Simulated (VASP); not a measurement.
# Sn (P6_3/mmc) in VASP: notebook

Sn is run at these levels: PBE; tasks: single point.

All numbers are computed with VASP 6.6.1; they aren't measurements. Logs are shortened: lines on timing, memory, paths and dates and some standing lists are left out, and cuts for length are marked.

### Step 1. The cell of the first run

It takes space group P6_3/mmc (No. 194, hexagonal). Conventional cell: a = 4.693 Å, b = 4.693 Å, c = 7.714 Å, α = 90.00°, β = 90.00°, γ = 120.00°. Sn (site symmetry 3m) has 4 Sn at 2.88 to 2.89 Å within 3.8 Å.

This isn't the form of Sn at room conditions, which is tetragonal (white tin).

### Step 2. Single point, PBE

Contents of INCAR:

```
  PREC = Accurate
  ENCUT = 520
  EDIFF = 1E-6
  ISMEAR = 0
  SIGMA = 0.1
  LREAL = F
  LASPH = T
  NELM = 100
  ALGO = Fast
  ISIF = 2
  LWAVE = F
  LCHARG = T
  GGA = PE
  LELF = T
  LVHAR = T
  NBANDS = 36
```

Contents of KPOINTS:

```
Automatic mesh
0
Gamma
  12 12 6
```

Contents of POSCAR:

```
Sn
1.0
    4.6930968373      0.0000000000      0.0000000000
   -2.3465484186      4.0643410835      0.0000000000
    0.0000000000      0.0000000000      7.7139746449
Sn
4
Direct
    0.6666666667      0.3333333333      0.0625968085
    0.3333333333      0.6666666667      0.5625968085
    0.6666666667      0.3333333333      0.4374031915
    0.3333333333      0.6666666667      0.9374031915
```

Potentials or basis: VASP PAW PBE potentials, release 64 (Sn_d).

The run is started by

```
> cat potpaw_PBE.64/Sn_d/POTCAR > POTCAR
> mpirun -np 1 vasp_std > vasp.out
```

OUTCAR:

```text
PREC = Accurate
   ENCUT = 520
   EDIFF = 1E-6
   ISMEAR = 0
   LREAL = F
   LASPH = T
   NELM = 100
   ISIF = 2
   GGA = PE

 ion  position               nearest neighbor table
   1  0.667  0.333  0.063-   4 2.88   4 2.88   4 2.88   3 2.89
   2  0.333  0.667  0.563-   3 2.88   3 2.88   3 2.88   4 2.89
   3  0.667  0.333  0.437-   2 2.88   2 2.88   2 2.88   1 2.89
   4  0.333  0.667  0.937-   1 2.88   1 2.88   1 2.88   2 2.89

  LATTYP: Found a hexagonal cell.
 ALAT       =     4.6930968373
 C/A-ratio  =     1.6436853771

  Lattice vectors:

 A1 = (   4.6930968373,   0.0000000000,   0.0000000000)
 A2 = (  -2.3465484186,   4.0643410835,   0.0000000000)
 A3 = (   0.0000000000,   0.0000000000,   7.7139746449)

Analysis of symmetry for initial positions (statically):
=====================================================================
 Subroutine PRICEL returns:
 Original cell was already a primitive cell.

 Routine SETGRP: Setting up the symmetry group for a
 hexagonal supercell.

 Subroutine GETGRP returns: Found 24 space group operations
 (whereof 12 operations were pure point group operations)
 out of a pool of 24 trial point group operations.

The static configuration has the point symmetry D_3d.
 The point group associated with its full space group is D_6h.

Analysis of symmetry for dynamics (positions and initial velocities):
=====================================================================
 Subroutine PRICEL returns:
 Original cell was already a primitive cell.

 Routine SETGRP: Setting up the symmetry group for a
 hexagonal supercell.

 Subroutine GETGRP returns: Found 24 space group operations
 (whereof 12 operations were pure point group operations)
 out of a pool of 24 trial point group operations.

The dynamic configuration has the point symmetry D_3d.
 The point group associated with its full space group is D_6h.

 Subroutine INISYM returns: Found 24 space group operations
 (whereof 12 operations are pure point group operations),
 and found     1 'primitive' translations

----------------------------------------------------------------------------------------

                                     Primitive cell

  volume of cell :     147.1390

  direct lattice vectors                    reciprocal lattice vectors
     4.693096837  0.000000000  0.000000000     0.213078919  0.123021171  0.000000000
    -2.346548419  4.064341083  0.000000000     0.000000000  0.246042342  0.000000000
     0.000000000  0.000000000  7.713974645     0.000000000  0.000000000  0.129634857

  length of vectors
     4.693096837  4.693096837  7.713974645     0.246042342  0.246042342  0.129634857

  position of ions in fractional coordinates (direct lattice)
     0.666666667  0.333333333  0.062596808
     0.333333333  0.666666667  0.562596808
     0.666666667  0.333333333  0.437403192
     0.333333333  0.666666667  0.937403192

  ion indices of the primitive-cell ions
   primitive index   ion index
                 1           1
                 2           2
                 3           3
                 4           4

----------------------------------------------------------------------------------------

 KPOINTS: Automatic mesh

Automatic generation of k-mesh.
 Grid dimensions read from file:
 generate k-points for:   12   12    6

 Generating k-lattice:

  Cartesian coordinates                     Fractional coordinates (reciprocal lattice)
     0.017756577  0.010251764  0.000000000     0.083333333  0.000000000  0.000000000
     0.000000000  0.020503529  0.000000000     0.000000000  0.083333333  0.000000000
     0.000000000  0.000000000  0.021605810     0.000000000  0.000000000  0.166666667

  Length of vectors
     0.020503529  0.020503529  0.021605810

  Shift w.r.t. Gamma in fractional coordinates (k-lattice)
     0.000000000  0.000000000  0.000000000

 Subroutine IBZKPT returns following result:
 ===========================================

 Found     76 irreducible k-points:

 Following reciprocal coordinates:
            Coordinates               Weight
  0.000000  0.000000  0.000000      1.000000
  0.083333  0.000000  0.000000      6.000000
  0.166667  0.000000  0.000000      6.000000
  0.250000  0.000000  0.000000      6.000000
  0.333333  0.000000  0.000000      6.000000
  0.416667  0.000000  0.000000      6.000000
[... 16 lines left out ...]
  0.250000  0.000000  0.166667     12.000000
  0.333333  0.000000  0.166667     12.000000
 [... further k-points ...]
   k-points           NKPTS =     76   k-points in BZ     NKDIM =     76   number of bands    NBANDS=     36
   number of dos      NEDOS =    301   number of ions     NIONS =      4
   total plane-waves  NPLWV =  77760
   dimension x,y,z NGX =    36 NGY =   36 NGZ =   60
   dimension x,y,z NGXF=    72 NGYF=   72 NGZF=  120
   ions per type =               4
   NGX,Y,Z   is equivalent  to a cutoff of  12.75, 12.75, 12.93 a.u.
   NGXF,Y,Z  is equivalent  to a cutoff of  25.50, 25.50, 25.86 a.u.
 SYSTEM =  unknown system
   PREC   = accura    normal or accurate (medium, high low for compatibility)
   ISTART =      0    job   : 0-new  1-cont  2-samecut
   ICHARG =      2    charge: 1-file 2-atom 10-const
   ISPIN  =      1    spin polarized calculation?
   LNONCOLLINEAR =      F non collinear calculations
   LSORBIT =      F    spin-orbit coupling
   LASPH  =      T    aspherical Exc in radial PAW
   ENCUT  =  520.0 eV  38.22 Ry    6.18 a.u.   8.73  8.73 14.34*2*pi/ulx,y,z
   NELM   =    100;   NELMIN=  2; NELMDL= -5     # of ELM steps
   EDIFF  = 0.1E-05   stopping-criterion for ELM
   LREAL  =      F    real-space projection
   EDIFFG = 0.1E-04   stopping-criterion for IOM
   NSW    =      0    number of steps for IOM
   IBRION =     -1    ionic relax: 0-MD 1-quasi-New 2-CG
   NFREE  =      0    steps in history (QN), initial steepest desc. (CG)
   ISIF   =      2    stress and relaxation
   ISYM   =      2    0-nonsym 1-usesym 2-fastsym
   POTIM  = 0.5000    time-step for ionic-motion
   TEBEG  =    0.0;   TEEND  =   0.0 temperature during run
   PSTRESS=    0.0 pullay stress
   NELECT =      56.0000    total number of electrons
   NUPDOWN=      -1.0000    fix difference up-down
   EMIN   =  10.00;   EMAX   =-10.00  energy-range for DOS
   EFERMI =   0.00;   METHOD = LEGACY
   ISMEAR =     0;   SIGMA  =   0.10  broadening in eV -4-tet -1-fermi 0-gaus
   EFERMI_NEDOS =   21; number of points for ismear=-14 and -15
   IALGO  =     68    algorithm
   IMIX   =      4    mixing-type and parameters
     AMIX     =   0.40;   BMIX     =  1.00
     AMIX_MAG =   1.60;   BMIX_MAG =  1.00
  volume/ion in A,a.u.               =      36.78       248.24
  Fermi-wavevector in a.u.,A,eV,Ry     =   1.186392  2.241956 19.150554  1.407526
  Thomas-Fermi vector in A             =   2.322566
   LORBIT       =      0    0 simple, 1 ext, 2 COOP (PROOUT), +10 PAW based schemes
   GGA     = PE    functional components
   LHFCALC =     F    Hartree Fock is set to
   AEXX    =    0.0000 exact exchange contribution
   IVDW    =     0    specifies the selected vdW correction
   LEPSILON=     F    determine dielectric tensor
   LRPA    =     F    only Hartree local field effects (RPA)
 non-spin polarized calculation
 RMM-DIIS sequential band-by-band and
 Gauss-broadening in eV      SIGMA  =   0.10
  energy-cutoff  :      520.00
  volume of cell :      147.14
 maximum number of plane-waves:      3980
 NGX is ok and might be reduce to    36
   NGX = 17   NGY = 17   NGZ = 29

 number of electron      56.0000043 magnetization

 Free energy of the ion-electron system (eV)
  ---------------------------------------------------
  ext. energy  EPLUGINS =         0.00000000
  ---------------------------------------------------
  free energy    TOTEN  =       -15.32096467 eV

  energy without entropy =      -15.32010259  energy(sigma->0) =      -15.32053363

 E-fermi :   4.9735     XC(G=0):  -8.5484

 val. band max:        4.9534385243   @ k =   0.0833   0.0000   0.0000
 cond. band min:       5.0741390391   @ k =   0.0000   0.0000   0.0000
 fundamental gap:      0.1207005149
 Fermi energy:         4.9735050063

 k-point     1 :       0.0000    0.0000    0.0000
  band No.  band energies     occupation
      1     -16.7031      2.00000
      2     -16.7031      2.00000
      3     -16.6593      2.00000
      4     -16.6592      2.00000
      5     -16.6592      2.00000
      6     -16.6384      2.00000
[... 28 lines left out ...]
     35       8.6264      0.00000
     36       9.7629      0.00000

 k-point     2 :       0.0833    0.0000    0.0000
  band No.  band energies     occupation
      1     -16.7086      2.00000
      2     -16.7049      2.00000
      3     -16.6639      2.00000
      4     -16.6622      2.00000
      5     -16.6589      2.00000
      6     -16.6311      2.00000
[... 28 lines left out ...]
     35       8.8532      0.00000
     36      10.0901      0.00000

 k-point     3 :       0.1667    0.0000    0.0000
  band No.  band energies     occupation
      1     -16.7182      2.00000
      2     -16.7088      2.00000
      3     -16.6735      2.00000
      4     -16.6691      2.00000
      5     -16.6571      2.00000
      6     -16.6194      2.00000
[... 28 lines left out ...]
     35       9.4458      0.00000
     36       9.9081      0.00000

 k-point     4 :       0.2500    0.0000    0.0000
  band No.  band energies     occupation
      1     -16.7249      2.00000
      2     -16.7126      2.00000
      3     -16.6843      2.00000
      4     -16.6764      2.00000
      5     -16.6520      2.00000
      6     -16.6101      2.00000
[... 28 lines left out ...]
     35       9.7487      0.00000
     36      10.6562      0.00000

 k-point     5 :       0.3333    0.0000    0.0000
  band No.  band energies     occupation
      1     -16.7268      2.00000
      2     -16.7153      2.00000
      3     -16.6949      2.00000
      4     -16.6822      2.00000
      5     -16.6431      2.00000
      6     -16.6033      2.00000
[... 655 lines left out ...]
 k-point    22 :       0.1667    0.0000    0.1667
  band No.  band energies     occupation
      1     -16.7151      2.00000
      2     -16.7067      2.00000
      3     -16.6729      2.00000
      4     -16.6726      2.00000
      5     -16.6600      2.00000
      6     -16.6212      2.00000
[... 28 lines left out ...]
     35       9.2942      0.00000
     36      10.1838      0.00000

 k-point    23 :       0.2500    0.0000    0.1667
  band No.  band energies     occupation
      1     -16.7213      2.00000
      2     -16.7106      2.00000
      3     -16.6824      2.00000
      4     -16.6796      2.00000
      5     -16.6551      2.00000
      6     -16.6117      2.00000
[... 28 lines left out ...]
     35      10.0240      0.00000
     36      10.0714      0.00000

 k-point    24 :       0.3333    0.0000    0.1667
  band No.  band energies     occupation
      1     -16.7230      2.00000
      2     -16.7134      2.00000
      3     -16.6922      2.00000
      4     -16.6850      2.00000
      5     -16.6461      2.00000
      6     -16.6045      2.00000
[... 28 lines left out ...]
     35      10.4774      0.00000
     36      10.8868      0.00000

 [... further k-points ...]

------------------------ aborting loop because EDIFF is reached ----------------------------------------

  FORCE on cell =-STRESS in cart. coord.  units (eV):
  Direction    XX          YY          ZZ          XY          YZ          ZX
  --------------------------------------------------------------------------------------
  -------------------------------------------------------------------------------------
  Total       -0.0658512     -0.0658512     -0.0459934     -0.0000000     -0.0000000     -0.0000000
  in kB       -0.7170454     -0.7170454     -0.5008156     -0.0000000     -0.0000000     -0.0000000
  external PRESSURE =      -0.6449688 kB  Pullay stress =       0.0000000 kB

 VOLUME and BASIS-vectors are now :
 -----------------------------------------------------------------------------
  energy-cutoff  :      520.00
  volume of cell :      147.14
      direct lattice vectors                 reciprocal lattice vectors
     4.693096837  0.000000000  0.000000000     0.213078919  0.123021171  0.000000000
    -2.346548419  4.064341083  0.000000000     0.000000000  0.246042342  0.000000000
     0.000000000  0.000000000  7.713974645     0.000000000  0.000000000  0.129634857

 POSITION                                       TOTAL-FORCE (eV/Angst)
 -----------------------------------------------------------------------------------
      2.34655      1.35478      0.48287        -0.000000     -0.000000     -0.000281
     -0.00000      2.70956      4.33986        -0.000000     -0.000000     -0.000281
      2.34655      1.35478      3.37412         0.000000     -0.000000      0.000281
     -0.00000      2.70956      7.23110         0.000000      0.000000      0.000281
 -----------------------------------------------------------------------------------
    total drift:                               -0.000000     -0.000000     -0.000000

  FREE ENERGIE OF THE ION-ELECTRON SYSTEM (eV)
  ---------------------------------------------------
  free  energy   TOTEN  =       -15.3209646722 eV

  energy  without entropy=      -15.3201025890  energy(sigma->0) =      -15.32053363
```

Run time: 10 min. Hardware: 1 thread of Intel Xeon 8259CL, shared host; peak memory 0.44 GiB.

What came out:

```yaml
Free_energy: -15.3210 eV
Pressure: -0.1 GPa
Band_gap_on_the_k_mesh: zero (bands 28 and 29 overlap by 0.09 eV)
```

Caveat: spin-orbit coupling is left out, which moves the levels of the heavy elements.

(Continued in part 2 of 2.)
